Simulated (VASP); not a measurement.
# Al6N5 (a cell with a defect) in VASP: a series of runs, part 2 of 2

VASP 6.6.1. Earlier steps stand in the parts before.

## 3. Single point, PBE

File INCAR:

```
ALGO = Normal ; EDIFF = 1E-6
ENCUT = 520 ; GGA = PE
ISIF = 2 ; ISMEAR = 0
LASPH = T ; LCHARG = T
LELF = T ; LREAL = F
LVHAR = T ; LWAVE = F
NBANDS = 32 ; NELECT = 40.0
NELM = 100 ; PREC = Accurate
SIGMA = 0.05
```

File KPOINTS:

```
k-points
0
Gamma
  6 6 6
```

File POSCAR:

```
Al6N5
1.0
    1.6567491603      2.8695737211     -4.1874629538
    1.6567491603     -2.8695737211     -4.1874629538
   -3.3134983206      0.0000000000     -4.1874629538
Al N
6 5
Direct
    0.7500000000      0.0833333333      0.4166666667
    0.4166666667      0.7500000000      0.0833333333
    0.0833333333      0.4166666667      0.7500000000
    0.9166666667      0.5833333333      0.2500000000
    0.5833333333      0.2500000000      0.9166666667
    0.2500000000      0.9166666667      0.5833333333
    0.5833333333      0.9166666667      0.2500000000
    0.2500000000      0.5833333333      0.9166666667
    0.7500000000      0.4166666667      0.0833333333
    0.6041666667      0.1458333333      0.6875000000
    0.0833333333      0.7500000000      0.4166666667
```

Potentials or basis: VASP PAW PBE potentials, release 64 (Al, N).

Launch:

```
cat potpaw_PBE.64/Al/POTCAR potpaw_PBE.64/N/POTCAR > POTCAR
mpirun -np 1 vasp_std > vasp.out
```

OUTCAR:

```text
EDIFF = 1E-6
   ENCUT = 520
   GGA = PE
   ISIF = 2
   ISMEAR = 0
   LASPH = T
   LREAL = F
   NELECT = 40.0
   NELM = 100
   PREC = Accurate

 ion  position               nearest neighbor table
   1  0.750  0.083  0.417-  10 1.43  11 1.91   9 1.91   7 2.09   6 2.84   6 2.84   5 2.84   5 2.84
                             4 2.84   4 2.84   2 3.31   3 3.31   3 3.31   2 3.31   2 3.31   3 3.31
   2  0.417  0.750  0.083-   9 1.91  11 1.91   7 2.09   8 2.09  10 2.48   5 2.84   5 2.84   6 2.84
                             6 2.84   4 2.84   4 2.84   1 3.31   3 3.31   3 3.31   1 3.31   1 3.31
   3  0.083  0.417  0.750-   9 1.91  11 1.91   8 2.09  10 2.48   4 2.84   4 2.84   6 2.84   5 2.84
                             6 2.84   5 2.84   2 3.31   1 3.31   1 3.31   2 3.31   2 3.31   1 3.31
   4  0.917  0.583  0.250-   8 1.91   7 1.91   9 2.09  11 2.09   3 2.84   3 2.84   2 2.84   1 2.84
                             1 2.84   2 2.84   6 3.31   5 3.31   6 3.31   5 3.31   5 3.31   6 3.31
   5  0.583  0.250  0.917-  10 1.49   7 1.91   8 1.91   9 2.09   2 2.84   2 2.84   1 2.84   1 2.84
                             3 2.84   3 2.84   6 3.31   4 3.31   4 3.31   6 3.31   6 3.31   4 3.31
   6  0.250  0.917  0.583-   7 1.91   8 1.91  11 2.09   1 2.84   1 2.84   2 2.84   2 2.84   3 2.84
                             3 2.84   5 3.31   4 3.31   4 3.31   5 3.31   5 3.31   4 3.31
   7  0.583  0.917  0.250-   5 1.91   6 1.91   4 1.91   2 2.09   1 2.09
   8  0.250  0.583  0.917-   4 1.91   5 1.91   6 1.91   3 2.09   2 2.09
   9  0.750  0.417  0.083-   3 1.91   2 1.91   1 1.91   4 2.09   5 2.09
  10  0.604  0.146  0.688-   1 1.43   5 1.49   2 2.48   3 2.48
  11  0.083  0.750  0.417-   3 1.91   1 1.91   2 1.91   4 2.09   6 2.09

  LATTYP: Found a trigonal (rhomboedric) cell.
 ALAT       =     5.3398611509
 COS(alpha) =     0.4224297173

  Lattice vectors:

 A1 = (   1.6567491603,   2.8695737211,  -4.1874629538)
 A2 = (   1.6567491603,  -2.8695737211,  -4.1874629538)
 A3 = (  -3.3134983206,   0.0000000000,  -4.1874629538)

Analysis of symmetry for initial positions (statically):
=====================================================================
 Subroutine PRICEL returns:
 Original cell was already a primitive cell.

 Routine SETGRP: Setting up the symmetry group for a
 trigonal (rhombohedral) supercell.

 Subroutine GETGRP returns: Found  1 space group operations
 (whereof  1 operations were pure point group operations)
 out of a pool of 12 trial point group operations.

The static configuration has the point symmetry C_1 .

Analysis of symmetry for dynamics (positions and initial velocities):
=====================================================================
 Subroutine PRICEL returns:
 Original cell was already a primitive cell.

 Routine SETGRP: Setting up the symmetry group for a
 trigonal (rhombohedral) supercell.

 Subroutine GETGRP returns: Found  1 space group operations
 (whereof  1 operations were pure point group operations)
 out of a pool of 12 trial point group operations.

The dynamic configuration has the point symmetry C_1 .

 Subroutine INISYM returns: Found  1 space group operations
 (whereof  1 operations are pure point group operations),
 and found     1 'primitive' translations

----------------------------------------------------------------------------------------

                                     Primitive cell

  volume of cell :     119.4473

  direct lattice vectors                    reciprocal lattice vectors
[... 93 lines left out ...]
   NGX,Y,Z   is equivalent  to a cutoff of  12.45, 12.45, 12.45 a.u.
   NGXF,Y,Z  is equivalent  to a cutoff of  24.91, 24.91, 24.91 a.u.
 SYSTEM =  unknown system
   PREC   = accura    normal or accurate (medium, high low for compatibility)
   ISTART =      0    job   : 0-new  1-cont  2-samecut
   ICHARG =      2    charge: 1-file 2-atom 10-const
   ISPIN  =      1    spin polarized calculation?
   LNONCOLLINEAR =      F non collinear calculations
   LSORBIT =      F    spin-orbit coupling
   LASPH  =      T    aspherical Exc in radial PAW
   ENCUT  =  520.0 eV  38.22 Ry    6.18 a.u.   9.93  9.93  9.93*2*pi/ulx,y,z
   NELM   =    100;   NELMIN=  2; NELMDL= -5     # of ELM steps
   EDIFF  = 0.1E-05   stopping-criterion for ELM
   LREAL  =      F    real-space projection
   EDIFFG = 0.1E-04   stopping-criterion for IOM
   NSW    =      0    number of steps for IOM
   IBRION =     -1    ionic relax: 0-MD 1-quasi-New 2-CG
   NFREE  =      0    steps in history (QN), initial steepest desc. (CG)
   ISIF   =      2    stress and relaxation
   ISYM   =      2    0-nonsym 1-usesym 2-fastsym
   POTIM  = 0.5000    time-step for ionic-motion
   TEBEG  =    0.0;   TEEND  =   0.0 temperature during run
   PSTRESS=    0.0 pullay stress
   NELECT =      40.0000    total number of electrons
   NUPDOWN=      -1.0000    fix difference up-down
   EMIN   =  10.00;   EMAX   =-10.00  energy-range for DOS
   EFERMI =   0.00;   METHOD = LEGACY
   ISMEAR =     0;   SIGMA  =   0.05  broadening in eV -4-tet -1-fermi 0-gaus
   EFERMI_NEDOS =   21; number of points for ismear=-14 and -15
   IALGO  =     38    algorithm
   IMIX   =      4    mixing-type and parameters
     AMIX     =   0.40;   BMIX     =  1.00
     AMIX_MAG =   1.60;   BMIX_MAG =  1.00
  volume/ion in A,a.u.               =      10.86        73.28
  Fermi-wavevector in a.u.,A,eV,Ry     =   1.136849  2.148333 17.584512  1.292425
  Thomas-Fermi vector in A             =   2.273554
   LORBIT       =      0    0 simple, 1 ext, 2 COOP (PROOUT), +10 PAW based schemes
   GGA     = PE    functional components
   LHFCALC =     F    Hartree Fock is set to
   AEXX    =    0.0000 exact exchange contribution
   IVDW    =     0    specifies the selected vdW correction
   LEPSILON=     F    determine dielectric tensor
   LRPA    =     F    only Hartree local field effects (RPA)
 non-spin polarized calculation
 Gauss-broadening in eV      SIGMA  =   0.05
  energy-cutoff  :      520.00
  volume of cell :      119.45
 maximum number of plane-waves:      3244
   NGX = 19   NGY = 19   NGZ = 19

 number of electron      40.0000001 magnetization

 Free energy of the ion-electron system (eV)
  ---------------------------------------------------
  ext. energy  EPLUGINS =         0.00000000
  ---------------------------------------------------
  free energy    TOTEN  =       -91.07978477 eV

  energy without entropy =      -91.07714841  energy(sigma->0) =      -91.07846659

 E-fermi :   6.4208     XC(G=0): -10.4695

 val. band max:        6.4145209321   @ k =   0.0000   0.1667  -0.0000
 cond. band min:       6.4238913671   @ k =  -0.1667   0.0000  -0.1667
 fundamental gap:      0.0093704350
 Fermi energy:         6.4207950595

 k-point     1 :       0.0000    0.0000    0.0000
  band No.  band energies     occupation
      1      -8.8960      2.00000
      2      -6.8629      2.00000
      3      -6.7239      2.00000
      4      -6.5357      2.00000
      5      -6.0612      2.00000
      6       1.0557      2.00000
[... 829 lines left out ...]
     31      15.6156      0.00000
     32      16.1164      0.00000

 [... further k-points ...]

------------------------ aborting loop because EDIFF is reached ----------------------------------------

  FORCE on cell =-STRESS in cart. coord.  units (eV):
  Direction    XX          YY          ZZ          XY          YZ          ZX
  --------------------------------------------------------------------------------------
  -------------------------------------------------------------------------------------
  Total      -12.1061756    -23.7414322    -10.3191574     10.2325202      9.2227091     23.0373042
  in kB     -162.3832312   -318.4499037   -138.4134979    137.2514109    123.7065573    309.0052551
  external PRESSURE =    -206.4155443 kB  Pullay stress =       0.0000000 kB

 VOLUME and BASIS-vectors are now :
 -----------------------------------------------------------------------------
  energy-cutoff  :      520.00
  volume of cell :      119.45
      direct lattice vectors                 reciprocal lattice vectors
     1.656749160  2.869573721 -4.187462954     0.100598612  0.174241908 -0.079602694
     1.656749160 -2.869573721 -4.187462954     0.100598612 -0.174241908 -0.079602694
    -3.313498321  0.000000000 -4.187462954    -0.201197225  0.000000000 -0.079602694

 POSITION                                       TOTAL-FORCE (eV/Angst)
 -----------------------------------------------------------------------------------
     -0.00000      1.91305     -5.23433        14.401880      8.242283     12.789075
      1.65675     -0.95652     -5.23433        -0.188772      0.867667     -0.599676
     -1.65675     -0.95652     -5.23433         0.784481     -0.592679     -3.320794
      1.65675      0.95652     -7.32806         1.673871     -1.307694      0.112158
     -1.65675      0.95652     -7.32806        -7.080280     -3.708101    -12.858116
      0.00000     -1.91305     -7.32806        -0.158668      2.170755      2.286698
      1.65675     -0.95652     -7.32806        -1.442377     -0.824289     -0.227628
     -1.65675     -0.95652     -7.32806         0.271344     -1.129063     -1.194202
      1.65675      0.95652     -5.23433         0.965243      1.390649      0.038061
     -1.03547      1.31522     -6.01948        -9.237440     -5.512738      2.552227
     -0.00000     -1.91305     -5.23433         0.010719      0.403210      0.422197
 -----------------------------------------------------------------------------------
    total drift:                                0.000439      0.000156     -0.000197

  FREE ENERGIE OF THE ION-ELECTRON SYSTEM (eV)
  ---------------------------------------------------
  free  energy   TOTEN  =       -91.0797847736 eV

  energy  without entropy=      -91.0771484118  energy(sigma->0) =      -91.07846659
```

Run time: 3.6 min. Hardware: 1 thread of AMD EPYC 9R45 (Zen 5), shared host; peak memory 0.41 GiB.

Results:

```yaml
Free_energy: -91.0798 eV
Largest_force: 20.950 eV/Å
```

Forces on the atoms (eV/Å):
```
Al   14.402   8.242  12.789
Al   -0.189   0.868  -0.600
Al    0.784  -0.593  -3.321
Al    1.674  -1.308   0.112
Al   -7.080  -3.708 -12.858
Al   -0.159   2.171   2.287
N    -1.442  -0.824  -0.228
N     0.271  -1.129  -1.194
N     0.965   1.391   0.038
N    -9.237  -5.513   2.552
N     0.011   0.403   0.422
```

Levels at points of the mesh, in eV from the Fermi level:
| k point | band 17 | band 18 | band 19 | band 20 | band 21 | band 22 | band 23 | band 24 |
| --- | --- | --- | --- | --- | --- | --- | --- | --- |
| (0.00, 0.00, 0.00) | -1.09 | -0.79 | -0.38 | 0.05 | 0.23 | 3.29 | 4.00 | 5.19 |
| (0.50, 0.00, 0.00) | -1.58 | -0.74 | -0.61 | -0.40 | 0.63 | 2.11 | 3.91 | 5.25 |
| (0.00, 0.50, 0.00) | -1.14 | -1.01 | -0.45 | -0.23 | 0.13 | 3.29 | 4.25 | 4.78 |
| (0.00, 0.00, 0.50) | -1.43 | -0.80 | -0.73 | -0.21 | 0.04 | 2.83 | 4.35 | 4.73 |
| (0.50, 0.50, 0.00) | -1.68 | -1.04 | -0.71 | 0.06 | 0.91 | 2.29 | 4.38 | 4.66 |
| (0.50, 0.00, 0.50) | -1.48 | -1.30 | -0.53 | -0.40 | 0.82 | 2.22 | 4.29 | 5.17 |
| (0.00, 0.50, 0.50) | -1.38 | -0.72 | -0.60 | -0.23 | -0.20 | 3.74 | 4.12 | 4.96 |
| (0.50, 0.50, 0.50) | -1.58 | -1.45 | -0.96 | -0.56 | 1.00 | 2.89 | 3.88 | 4.60 |

Caveat: the cell carries a net charge on a neutralising background, which shifts energy and pressure; the cell differs from its parent crystal (atoms taken out, atom 10 moved 0.375 of the way to it and +0.000 Å across, host rigid); the cell is charged against a uniform background, so pressure and absolute levels hang on convention.

## 4. Single point, PBE

File INCAR:

```
PREC = Accurate
ENCUT = 520
EDIFF = 1E-6
ISMEAR = 0
SIGMA = 0.05
LREAL = False
LASPH = True
NELM = 80
ALGO = Normal
ISIF = 2
LWAVE = False
LCHARG = False
GGA = PE
NBANDS = 32
NELECT = 40.0
```

File KPOINTS:

```
Automatic mesh
0
Gamma
  6 6 6
```

Edit POSCAR of step 3 so:

```diff
@@ -17,3 +17,3 @@
     0.7500000000      0.4166666667      0.0833333333
-    0.6041666667      0.1458333333      0.6875000000
+    0.3541666667      0.0625000000      0.7708333333
     0.0833333333      0.7500000000      0.4166666667
```

Launch:

```
cat potpaw_PBE.64/Al/POTCAR potpaw_PBE.64/N/POTCAR > POTCAR
mpirun -np 1 vasp_std > vasp.out
```

Wall time 3.6 min (1 thread of AMD EPYC 9R45 (Zen 5), shared host); peak memory 0.41 GiB.

The run converged. Its results:

* Free energy: -97.1142 eV
* Largest force: 3.737 eV/Å

Forces on the atoms (eV/Å):
```
Al  -0.457 -0.312  2.997
Al  -1.004  0.349 -0.115
Al  -0.232 -0.878 -2.734
Al   1.914 -1.224  0.002
Al  -2.009 -1.147 -0.353
Al  -0.006  2.229  1.346
N    0.475 -0.041  0.421
N   -0.465  0.798  0.633
N   -0.106  0.425  0.002
N    2.949  0.182 -2.289
N   -1.058 -0.381  0.091
```

Levels at points of the mesh, in eV from the Fermi level:
```tsv
k point	band 16	band 17	band 18	band 19	band 20	band 21	band 22	band 23	band 24	band 25
(0.00, 0.00, 0.00)	-1.98	-1.41	-0.67	-0.40	-0.02	0.41	3.56	4.30	5.51	5.98
(0.50, 0.00, 0.00)	-2.02	-1.28	-1.10	-0.55	-0.16	0.19	2.97	4.18	4.92	6.50
(0.00, 0.50, 0.00)	-2.09	-1.51	-0.98	-0.65	-0.21	0.19	3.03	4.09	4.94	6.55
(0.00, 0.00, 0.50)	-1.74	-1.14	-1.09	-0.43	-0.09	0.18	2.88	4.23	4.41	6.73
(0.50, 0.50, 0.00)	-1.90	-1.69	-1.42	-0.80	-0.34	-0.02	3.48	3.98	4.90	5.81
(0.50, 0.00, 0.50)	-1.96	-1.49	-1.30	-0.51	-0.11	0.04	3.36	4.04	4.47	5.68
(0.00, 0.50, 0.50)	-1.93	-1.61	-1.31	-0.60	-0.19	0.03	3.63	3.84	4.57	5.67
(0.50, 0.50, 0.50)	-1.79	-1.68	-1.59	-1.40	-1.23	1.01	3.24	3.72	4.04	7.01
```

Caveat: the cell carries a net charge on a neutralising background, which shifts energy and pressure; the cell differs from its parent crystal (atoms taken out, atom 10 moved -0.125 of the way to it and +0.000 Å across, host rigid); the cell is charged against a uniform background, so pressure and absolute levels hang on convention.
